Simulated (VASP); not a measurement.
Runs of VASP 6.6.1 on TiB4. The structure is that of space group Pm-3m (No. 221), or close to it. The cells are those of the table. The cell was generated, and may not be a known phase.

```csv
task,spin,cell,k mesh,gap on the mesh (eV),pressure (GPa)
single point,off,"a = 3.814 Å, 5 atoms",4 × 4 × 4,none,21.7
single point,off,"a = 4.200 Å, 5 atoms",10 × 10 × 10,none,-0.2
relaxation of cell and atoms,off,"relaxed from a = 4.210 Å, 5 atoms",10 × 10 × 10,none,0.0
single point,collinear,"a = 4.210 Å, 5 atoms",4 × 4 × 4,none,(a)
```

Alike in all rows: level PBE; potentials or basis VASP PAW PBE potentials, release 64 (Ti_sv, B); cutoff (eV) 500; smearing gaussian 0.1 eV.

Problem. Fill in the values left out.

Solution. (a) -0.3.

Caveats: some runs use coarse meshes.

A gap of «none» marks levels without a gap at the run's occupations.

Time and hardware: 4 timed runs behind this (inputs of 5 atoms) took 20 s to 3.3 min of wall time each, on one MPI rank of Intel Xeon (Emerald Rapids). The hosts were shared, so the times are rough.
